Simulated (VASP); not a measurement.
# Ge (Fd-3m) in VASP: single point with LDA

Aim: the single point of Ge with LDA.

Program: VASP 6.6.1. These are calculated values, not measurements. Logs are shortened: lines on timing, memory, paths and dates and some standing lists are left out, and cuts for length are marked.

## (1) The cell of the first run

It takes space group Fd-3m (No. 227, cubic). The conventional cell has a = 5.622 Å, b = 5.622 Å, c = 5.622 Å, α = 90.00°, β = 90.00°, γ = 90.00°. Within 3.2 Å of Ge (site symmetry -43m) lie 4 Ge at 2.43 Å.

## (2) Single point, LDA

File INCAR:

```
  ALGO = Normal
  EDIFF = 1E-6
  ENCUT = 500
  GGA = CA
  GGA_COMPAT = F
  ISIF = 2
  ISMEAR = 0
  LASPH = T
  LCHARG = F
  LREAL = F
  LWAVE = F
  NBANDS = 21
  NELM = 120
  PREC = Accurate
  SIGMA = 0.1
```

File KPOINTS:

```
k-points
0
Gamma
  14 14 14
```

File POSCAR:

```
Ge
1.0
    0.0000000000      2.8107737106      2.8107737106
    2.8107737106      0.0000000000      2.8107737106
    2.8107737106      2.8107737106      0.0000000000
Ge
2
Direct
    0.0000000000      0.0000000000      0.0000000000
    0.2500000000      0.2500000000      0.2500000000
```

Potentials or basis: VASP PAW LDA potentials, release 64 (Ge_d).

Command:

```
cat potpaw_LDA.64/Ge_d/POTCAR > POTCAR
mpirun -np 1 vasp_std > vasp.out
```

OUTCAR:

```text
EDIFF = 1E-6
   ENCUT = 500
   GGA = CA
   ISIF = 2
   ISMEAR = 0
   LASPH = T
   LREAL = F
   NELM = 120
   PREC = Accurate

 ion  position               nearest neighbor table
   1  0.000  0.000  0.000-   2 2.43   2 2.43   2 2.43   2 2.43
   2  0.250  0.250  0.250-   1 2.43   1 2.43   1 2.43   1 2.43

  LATTYP: Found a face centered cubic cell.
 ALAT       =     5.6215474212

  Lattice vectors:

 A1 = (   0.0000000000,   2.8107737106,   2.8107737106)
 A2 = (   2.8107737106,   0.0000000000,   2.8107737106)
 A3 = (   2.8107737106,   2.8107737106,   0.0000000000)

Analysis of symmetry for initial positions (statically):
=====================================================================
 Subroutine PRICEL returns:
 Original cell was already a primitive cell.

 Routine SETGRP: Setting up the symmetry group for a
 face centered cubic supercell.

 Subroutine GETGRP returns: Found 48 space group operations
 (whereof 24 operations were pure point group operations)
 out of a pool of 48 trial point group operations.

The static configuration has the point symmetry T_d .
 The point group associated with its full space group is O_h .

Analysis of symmetry for dynamics (positions and initial velocities):
=====================================================================
 Subroutine PRICEL returns:
 Original cell was already a primitive cell.

 Routine SETGRP: Setting up the symmetry group for a
 face centered cubic supercell.

 Subroutine GETGRP returns: Found 48 space group operations
 (whereof 24 operations were pure point group operations)
 out of a pool of 48 trial point group operations.

The dynamic configuration has the point symmetry T_d .
 The point group associated with its full space group is O_h .

 Subroutine INISYM returns: Found 48 space group operations
 (whereof 24 operations are pure point group operations),
 and found     1 'primitive' translations

----------------------------------------------------------------------------------------

                                     Primitive cell

  volume of cell :      44.4127

  direct lattice vectors                    reciprocal lattice vectors
     0.000000000  2.810773711  2.810773711    -0.177886963  0.177886963  0.177886963
     2.810773711  0.000000000  2.810773711     0.177886963 -0.177886963  0.177886963
     2.810773711  2.810773711  0.000000000     0.177886963  0.177886963 -0.177886963

  length of vectors
     3.975034302  3.975034302  3.975034302     0.308109259  0.308109259  0.308109259

  position of ions in fractional coordinates (direct lattice)
     0.000000000  0.000000000  0.000000000
     0.250000000  0.250000000  0.250000000

  ion indices of the primitive-cell ions
   primitive index   ion index
                 1           1
                 2           2

----------------------------------------------------------------------------------------

 KPOINTS: k-points

Automatic generation of k-mesh.
 Grid dimensions read from file:
 generate k-points for:   14   14   14

 Generating k-lattice:

  Cartesian coordinates                     Fractional coordinates (reciprocal lattice)
    -0.012706212  0.012706212  0.012706212     0.071428571  0.000000000  0.000000000
     0.012706212 -0.012706212  0.012706212     0.000000000  0.071428571  0.000000000
     0.012706212  0.012706212 -0.012706212     0.000000000  0.000000000  0.071428571

  Length of vectors
     0.022007804  0.022007804  0.022007804

  Shift w.r.t. Gamma in fractional coordinates (k-lattice)
     0.000000000  0.000000000  0.000000000

 Subroutine IBZKPT returns following result:
 ===========================================

 Found    104 irreducible k-points:

 Following reciprocal coordinates:
            Coordinates               Weight
  0.000000  0.000000  0.000000      1.000000
  0.071429  0.000000  0.000000      8.000000
  0.142857  0.000000  0.000000      8.000000
  0.214286  0.000000  0.000000      8.000000
  0.285714  0.000000  0.000000      8.000000
  0.357143  0.000000  0.000000      8.000000
[... 16 lines left out ...]
  0.214286  0.142857  0.000000     24.000000
  0.285714  0.142857  0.000000     24.000000
 [... further k-points ...]
   k-points           NKPTS =    104   k-points in BZ     NKDIM =    104   number of bands    NBANDS=     21
   number of dos      NEDOS =    301   number of ions     NIONS =      2
   total plane-waves  NPLWV =  27000
   dimension x,y,z NGX =    30 NGY =   30 NGZ =   30
   dimension x,y,z NGXF=    60 NGYF=   60 NGZF=   60
   ions per type =               2
   NGX,Y,Z   is equivalent  to a cutoff of  12.55, 12.55, 12.55 a.u.
   NGXF,Y,Z  is equivalent  to a cutoff of  25.09, 25.09, 25.09 a.u.
 SYSTEM =  unknown system
   PREC   = accura    normal or accurate (medium, high low for compatibility)
   ISTART =      0    job   : 0-new  1-cont  2-samecut
   ICHARG =      2    charge: 1-file 2-atom 10-const
   ISPIN  =      1    spin polarized calculation?
   LNONCOLLINEAR =      F non collinear calculations
   LSORBIT =      F    spin-orbit coupling
   LASPH  =      T    aspherical Exc in radial PAW
   ENCUT  =  500.0 eV  36.75 Ry    6.06 a.u.   7.25  7.25  7.25*2*pi/ulx,y,z
   NELM   =    120;   NELMIN=  2; NELMDL= -5     # of ELM steps
   EDIFF  = 0.1E-05   stopping-criterion for ELM
   LREAL  =      F    real-space projection
   EDIFFG = 0.1E-04   stopping-criterion for IOM
   NSW    =      0    number of steps for IOM
   IBRION =     -1    ionic relax: 0-MD 1-quasi-New 2-CG
   NFREE  =      0    steps in history (QN), initial steepest desc. (CG)
   ISIF   =      2    stress and relaxation
   ISYM   =      2    0-nonsym 1-usesym 2-fastsym
   POTIM  = 0.5000    time-step for ionic-motion
   TEBEG  =    0.0;   TEEND  =   0.0 temperature during run
   PSTRESS=    0.0 pullay stress
   NELECT =      28.0000    total number of electrons
   NUPDOWN=      -1.0000    fix difference up-down
   EMIN   =  10.00;   EMAX   =-10.00  energy-range for DOS
   EFERMI =   0.00;   METHOD = LEGACY
   ISMEAR =     0;   SIGMA  =   0.10  broadening in eV -4-tet -1-fermi 0-gaus
   EFERMI_NEDOS =   21; number of points for ismear=-14 and -15
   IALGO  =     38    algorithm
   IMIX   =      4    mixing-type and parameters
     AMIX     =   0.40;   BMIX     =  1.00
     AMIX_MAG =   1.60;   BMIX_MAG =  1.00
  volume/ion in A,a.u.               =      22.21       149.86
  Fermi-wavevector in a.u.,A,eV,Ry     =   1.403756  2.652714 26.810701  1.970531
  Thomas-Fermi vector in A             =   2.526386
   LORBIT       =      0    0 simple, 1 ext, 2 COOP (PROOUT), +10 PAW based schemes
   GGA     = CA    functional components
   LHFCALC =     F    Hartree Fock is set to
   AEXX    =    0.0000 exact exchange contribution
   IVDW    =     0    specifies the selected vdW correction
   LEPSILON=     F    determine dielectric tensor
   LRPA    =     F    only Hartree local field effects (RPA)
 non-spin polarized calculation
 Gauss-broadening in eV      SIGMA  =   0.10
  energy-cutoff  :      500.00
  volume of cell :       44.41
 maximum number of plane-waves:      1158
 NGX is ok and might be reduce to    30

 number of electron      28.0000032 magnetization

 Free energy of the ion-electron system (eV)
  ---------------------------------------------------
  ext. energy  EPLUGINS =         0.00000000
  ---------------------------------------------------
  free energy    TOTEN  =       -10.39168785 eV

  energy without entropy =      -10.39150654  energy(sigma->0) =      -10.39159719

 E-fermi :   4.9500     XC(G=0): -10.3797

 val. band max:        4.9457969461   @ k =   0.0000   0.0000   0.0000
 cond. band min:       5.0385544387   @ k =   0.5000   0.0000   0.0000
 fundamental gap:      0.0927574926
 Fermi energy:         4.9499661301

 k-point     1 :       0.0000    0.0000    0.0000
  band No.  band energies     occupation
      1     -20.0553      2.00000
      2     -20.0553      2.00000
      3     -20.0553      2.00000
      4     -20.0170      2.00000
      5     -20.0170      2.00000
      6     -19.7957      2.00000
[... 13 lines left out ...]
     20      14.5161      0.00000
     21      14.5161      0.00000

 k-point     2 :       0.0714    0.0000    0.0000
  band No.  band energies     occupation
      1     -20.0587      2.00000
      2     -20.0587      2.00000
      3     -20.0544      2.00000
      4     -20.0123      2.00000
      5     -20.0123      2.00000
      6     -19.8011      2.00000
[... 13 lines left out ...]
     20      14.0000      0.00000
     21      14.0000      0.00000

 k-point     3 :       0.1429    0.0000    0.0000
  band No.  band energies     occupation
      1     -20.0655      2.00000
      2     -20.0655      2.00000
      3     -20.0519      2.00000
      4     -20.0023      2.00000
      5     -20.0023      2.00000
      6     -19.8102      2.00000
[... 13 lines left out ...]
     20      13.4229      0.00000
     21      13.4229      0.00000

 k-point     4 :       0.2143    0.0000    0.0000
  band No.  band energies     occupation
      1     -20.0718      2.00000
      2     -20.0718      2.00000
      3     -20.0482      2.00000
      4     -19.9917      2.00000
      5     -19.9917      2.00000
      6     -19.8187      2.00000
[... 13 lines left out ...]
     20      13.2070      0.00000
     21      13.2070      0.00000

 k-point     5 :       0.2857    0.0000    0.0000
  band No.  band energies     occupation
      1     -20.0764      2.00000
      2     -20.0764      2.00000
      3     -20.0441      2.00000
      4     -19.9829      2.00000
      5     -19.9829      2.00000
      6     -19.8251      2.00000
[... 13 lines left out ...]
     20      13.4806      0.00000
     21      13.4806      0.00000
[... 382 lines left out ...]
     20      13.2470      0.00000
     21      13.8021      0.00000

 k-point    22 :       0.1429    0.1429    0.0000
  band No.  band energies     occupation
      1     -20.0640      2.00000
      2     -20.0629      2.00000
      3     -20.0629      2.00000
      4     -20.0047      2.00000
      5     -19.9861      2.00000
      6     -19.8389      2.00000
[... 13 lines left out ...]
     20      12.7555      0.00000
     21      14.8666      0.00000

 k-point    23 :       0.2143    0.1429    0.0000
  band No.  band energies     occupation
      1     -20.0727      2.00000
      2     -20.0674      2.00000
      3     -20.0578      2.00000
      4     -19.9967      2.00000
      5     -19.9735      2.00000
      6     -19.8527      2.00000
[... 13 lines left out ...]
     20      13.5450      0.00000
     21      14.7604      0.00000

 k-point    24 :       0.2857    0.1429    0.0000
  band No.  band energies     occupation
      1     -20.0814      2.00000
      2     -20.0725      2.00000
      3     -20.0493      2.00000
      4     -19.9870      2.00000
      5     -19.9622      2.00000
      6     -19.8631      2.00000
[... 13 lines left out ...]
     20      14.1652      0.00000
     21      14.7887      0.00000

 [... further k-points ...]

------------------------ aborting loop because EDIFF is reached ----------------------------------------

  FORCE on cell =-STRESS in cart. coord.  units (eV):
  Direction    XX          YY          ZZ          XY          YZ          ZX
  --------------------------------------------------------------------------------------
  -------------------------------------------------------------------------------------
  Total        0.0446956      0.0446956      0.0446956      0.0000000      0.0000000     -0.0000000
  in kB        1.6123827      1.6123827      1.6123827      0.0000000      0.0000000     -0.0000000
  external PRESSURE =       1.6123827 kB  Pullay stress =       0.0000000 kB

 VOLUME and BASIS-vectors are now :
 -----------------------------------------------------------------------------
  energy-cutoff  :      500.00
  volume of cell :       44.41
      direct lattice vectors                 reciprocal lattice vectors
     0.000000000  2.810773711  2.810773711    -0.177886963  0.177886963  0.177886963
     2.810773711  0.000000000  2.810773711     0.177886963 -0.177886963  0.177886963
     2.810773711  2.810773711  0.000000000     0.177886963  0.177886963 -0.177886963

 POSITION                                       TOTAL-FORCE (eV/Angst)
 -----------------------------------------------------------------------------------
      0.00000      0.00000      0.00000         0.000000      0.000000      0.000000
      1.40539      1.40539      1.40539        -0.000000     -0.000000     -0.000000
 -----------------------------------------------------------------------------------
    total drift:                                0.000000      0.000000      0.000000

  FREE ENERGIE OF THE ION-ELECTRON SYSTEM (eV)
  ---------------------------------------------------
  free  energy   TOTEN  =       -10.3916878500 eV

  energy  without entropy=      -10.3915065365  energy(sigma->0) =      -10.39159719
```

Wall time 68 s (1 thread of Intel Xeon 8481C, shared host); peak memory 0.19 GiB.

What came out:

* Free energy: -10.3917 eV
* Pressure: 0.2 GPa
* Band gap on the k mesh: 0.03 eV

Levels at points of the mesh, in eV from the valence-band top:
| k point | band 10 | band 11 | band 12 | band 13 | band 14 | band 15 | band 16 | band 17 | band 18 | band 19 |
| --- | --- | --- | --- | --- | --- | --- | --- | --- | --- | --- |
| (0.00, 0.00, 0.00) | -24.69 | -12.95 | 0.00 | 0.00 | 0.00 | 0.03 | 2.54 | 2.54 | 2.54 | 6.26 |
| (0.50, 0.00, 0.00) | -24.67 | -10.82 | -7.73 | -1.43 | -1.43 | 0.13 | 3.73 | 3.73 | 6.98 | 10.52 |
| (0.50, 0.50, 0.00) | -24.65 | -9.00 | -9.00 | -3.14 | -3.14 | 0.64 | 0.64 | 9.57 | 9.57 | 11.63 |

Caveat: the smearing spreads over this small gap. A k mesh can miss the band edges.

The gap in the log of VASP goes by the Fermi energy; the results here count the filled bands.